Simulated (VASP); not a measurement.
Here is a VASP 6.6.1 calculation.

Contents of POSCAR:

```
BP
1.0
    0.0113412880      2.2739282484      2.2739282484
    2.2739282484      0.0113412880      2.2739282484
    2.2739282484      2.2739282484      0.0113412880
B P
1 1
Direct
   -0.0001877933     -0.0001877933     -0.0001877933
    0.7501877933      0.7501877933      0.7501877933
```

INCAR.step1

```
PREC     = Accurate       # precision mode
ENCUT    = 550            # plane-wave cutoff, eV
ISMEAR   = 0              # smearing method
SIGMA    = 0.01           # smearing width, eV
LREAL    = F              # projectors in reciprocal space
LASPH    = T              # aspherical terms in the spheres
NELM     = 120            # most SCF steps
NBANDS   = 11             # bands
GGA      = PE             # functional
ALGO     = Normal         # electronic algorithm
EDIFF    = 1E-5           # SCF threshold, eV
LWAVE    = T              # write WAVECAR
LCHARG   = F              # write CHGCAR
GGA_COMPAT= F
```

File INCAR.step2:

```
PREC     = Accurate       # precision mode
ENCUT    = 550            # plane-wave cutoff, eV
EDIFF    = 1E-6           # SCF threshold, eV
ISMEAR   = 0              # smearing method
SIGMA    = 0.01           # smearing width, eV
LREAL    = F              # projectors in reciprocal space
LASPH    = T              # aspherical terms in the spheres
NELM     = 120            # most SCF steps
ALGO     = Normal         # electronic algorithm
ISIF     = 2              # what is computed and relaxed
LWAVE    = F              # write WAVECAR
LCHARG   = F              # write CHGCAR
METAGGA  = R2SCAN         # meta-GGA
LMIXTAU  = T            
NBANDS   = 11             # bands
ISTART   = 1            
GGA_COMPAT= F
```

KPOINTS

```
Automatic mesh
0
Gamma
  8 8 8
```

Potentials or basis: VASP PAW PBE potentials, release 64 (B, P).

Run with:

```console
$ cat potpaw_PBE.64/B/POTCAR potpaw_PBE.64/P/POTCAR > POTCAR
$ cp INCAR.step1 INCAR
$ mpirun -np 1 vasp_std > vasp.out
$ cp INCAR.step2 INCAR
$ mpirun -np 1 vasp_std > vasp.out
```

(1) Predict the band gap on the k mesh.

(2) Estimate the pressure.

## Answers

(1) 1.45 eV (least direct gap 3.53 eV).

(2) -0.5 GPa.

Caveat: the cell differs from its parent crystal (equal xy, yz and zx engineering shears of +0.5 %); the PAW data sets were made with another functional, which shifts forces and pressure a little.

The r2SCAN single point behind this (2 atoms in its input) took 99 s of wall time on one MPI rank of Intel Xeon 8481C. The host was shared with other jobs.
